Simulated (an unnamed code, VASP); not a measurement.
Hf4F in VASP and in the unnamed code

The input INCAR:

```
SYSTEM = Hf4F
PREC = Accurate
ENCUT = 640
EDIFF = 1E-6
ISMEAR = 0
SIGMA = 0.1
LREAL = .False.
LASPH = .True.
NELM = 300
ALGO = Normal
ISIF = 2
LWAVE = .False.
LCHARG = .False.
LDIPOL = .True.
IDIPOL = 3
DIPOL = 0.5 0.5 0.359
GGA = PE
NBANDS = 32
GGA_COMPAT = .False.
NELMDL = -8
AMIX = 0.1
BMIX = 1E-4
AMIX_MAG = 0.4
BMIX_MAG = 1E-4
KPAR = 4
```

File KPOINTS:

```
Automatic mesh
0
Gamma
  9 9 1
  0 0 0
```

POSCAR

```
Hf4F
1.0
    3.2048170381      0.0000000000      0.0000000000
   -1.6024085190      2.7754529695      0.0000000000
    0.0000000000      0.0000000000     24.5281466259
Hf F
4 1
Direct
    0.6666666667      0.3333333333      0.1630779553
    0.3333333333      0.6666666667      0.2663815885
    0.6666666667      0.3333333333      0.3732987945
    0.3333333333      0.6666666667      0.4699966451
    0.7777777778      0.2222222222      0.5242200653
```

Input for the unnamed code:

```yaml
crystal:
  lattice:
    - [3.2048170381, 0.0, 0.0]
    - [-1.602408519, 2.7754529695, 0.0]
    - [0.0, 0.0, 24.5281466259]
  atoms:
    - { symbol: Hf, position: [0.6666666667, 0.3333333333, 0.1630779553] }
    - { symbol: Hf, position: [0.3333333333, 0.6666666667, 0.2663815885] }
    - { symbol: Hf, position: [0.6666666667, 0.3333333333, 0.3732987945] }
    - { symbol: Hf, position: [0.3333333333, 0.6666666667, 0.4699966451] }
    - { symbol: F, position: [0.7777777778, 0.2222222222, 0.5242200653] }
basis:
  ecutwfc: 420
kpoints:
  mp_grid: { grid: [9, 9, 1] }
hamiltonian:
  xc: pbe
scf:
  occupations: { method: gaussian, width: 0.1 }
output:
  forces: true
  eigenvalues: true
efield:
  axis: 3
  dipole_correction: true
  ramp_width: 0.04
```

Alike in both runs: task single point; functional PBE; k mesh 9 × 9 × 1; occupations gaussian, width 0.1 eV; no spin polarisation.

|  | VASP | unnamed code |
| --- | --- | --- |
| version | VASP 6.6.1 | unnamed code |
| potentials or method | VASP PAW PBE potentials, release 64 (Hf_pv, F) | scalar-relativistic, plane waves, PAW |
| plane-wave cutoff (eV) | 640 | 420 |
| valence electrons in the cell | 47 | 111 |

```csv
,VASP,unnamed code,unnamed code less VASP
gap on the k mesh at the Fermi level (eV),none,none,-
rms of the force components (eV/Å),0.613,0.659,+0.0457
```

Atom by atom the forces differ by 0.057 eV/Å (rms over components). A gap of «none» marks a metal or a gap that the smearing closes. With one functional, cell and mesh, what is left measures potentials, basis and numerics. VASP's potentials hold 47 valence electrons a cell and the unnamed code's 111, so a difference there can come from the potentials and not from the codes.

Spin-orbit coupling is off throughout.

Cost of the runs:

- unnamed code: 33 s of wall time on 1 thread of an Arm Neoverse V2, started by `dft run input.yaml --threads 1 --pin off --max-ram 3072MiB --backend cpu --events-out ev --progress --plain --runs-dir out`.

Each run was timed once on a shared host, so it is rough. A time includes anything else that the run computed. The unnamed code was a development build. These times show the scale of the cost.
